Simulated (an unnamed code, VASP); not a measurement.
# Two plane-wave programs on TiGeSe4

File INCAR:

```
PREC = Accurate
ENCUT = 520
EDIFF = 1E-7
ISMEAR = 0
SIGMA = 0.1
LREAL = F
LASPH = T
NELM = 150
ALGO = Normal
ISIF = 2
LWAVE = F
LCHARG = T
ISPIN = 2
MAGMOM = 1 0 0 0 0 0
LORBIT = 11
LMAXMIX = 4
GGA = PE
LELF = T
LVHAR = T
NBANDS = 38
```

Contents of KPOINTS:

```
regular mesh
0
Gamma
  6 6 2
```

File POSCAR:

```
TiGeSe4
1.0
    4.1061990400      0.0000000000      0.0000000000
   -2.0530995200      3.5560726800      0.0000000000
    0.0000000000      0.0000000000      8.7782034400
Ti Ge Se
1 1 4
Direct
    0.0000000000      0.0000000000      0.5000000000
    0.0000000000      0.0000000000      0.0000000000
    0.3333333300      0.6666666700      0.7407687300
    0.3333333300      0.6666666700      0.2592312700
    0.6666666700      0.3333333300      0.7407687300
    0.6666666700      0.3333333300      0.2592312700
```

Input for the unnamed code:

```yaml
crystal:
  lattice:
    - [4.10619904, 0.0, 0.0]
    - [-2.05309952, 3.55607268, 0.0]
    - [0.0, 0.0, 8.77820344]
  atoms:
    - { symbol: Ti, position: [0.0, 0.0, 0.5], spin: 1.0 }
    - { symbol: Ge, position: [0.0, 0.0, 0.0] }
    - { symbol: Se, position: [0.33333333, 0.66666667, 0.74076873] }
    - { symbol: Se, position: [0.33333333, 0.66666667, 0.25923127] }
    - { symbol: Se, position: [0.66666667, 0.33333333, 0.74076873] }
    - { symbol: Se, position: [0.66666667, 0.33333333, 0.25923127] }
basis:
  ecutwfc: 420
kpoints:
  mp_grid: { grid: [6, 6, 2] }
hamiltonian:
  xc: pbe
scf:
  occupations: { method: gaussian, width: 0.1 }
  lower_state_search: "off"
output:
  forces: true
  stress: true
  eigenvalues: true
  populations: true
magnetization:
  spin_polarized: true
```

Change from the starting cell: species swapped into the TiNbB4 type (P6/mmm, No. 191).

Alike in both runs: task single point; functional PBE; k mesh 6 × 6 × 2; occupations gaussian, width 0.1 eV; collinear spin.

|  | VASP | unnamed code |
| --- | --- | --- |
| version | VASP 6.6.1 | unnamed code |
| potentials or method | VASP PAW PBE potentials, release 64 (Ti_sv, Ge_d, Se) | scalar-relativistic, plane waves, PAW |
| plane-wave cutoff (eV) | 520 | 420 |
| valence electrons in the cell | 50 | 90 |

```tsv
	VASP	unnamed code	unnamed code less VASP
gap on the k mesh at the Fermi level (eV)	none	none	-
pressure (GPa)	13.6	13.4	-0.16
traceless stress, the component that is largest in VASP (GPa)	-21.52	-21.45	+0.075
rms of the force components (eV/Å)	0.267	0.268	+0.0010
net moment per atom (μB)	0.32	0.32	-0.002
size of the moment on the site where the two differ most (μB)	1.45	1.58	+0.128
```

Site moments also hang on the region over which each program counts them. Atom by atom the forces differ by 0.001 eV/Å (rms over components). A gap of «none» marks a metal or a gap that the smearing closes. With one functional, cell and mesh, what is left measures potentials, basis and numerics. VASP's potentials hold 50 valence electrons a cell and the unnamed code's 90, so a difference there can come from the potentials and not from the codes.

Time and hardware:

|  | unnamed code | VASP |
| --- | --- | --- |
| wall time | 18 s | not given |
| run on | 1 thread | 1 core |
| processor | Intel Xeon 6975P-C (Granite Rapids) | AMD EPYC 7R13 (Zen 3) |
| launch command | `dft run input.yaml --threads 1 --pin off --max-ram 2560MiB --backend cpu --events-out ev --progress --plain --runs-dir out` | `mpirun -np 1 vasp_std > vasp.out` |

Each run was timed once on a shared host, so it is rough. A run may also have computed things that aren't shown. The unnamed code was a development build. These times show the scale of the cost.
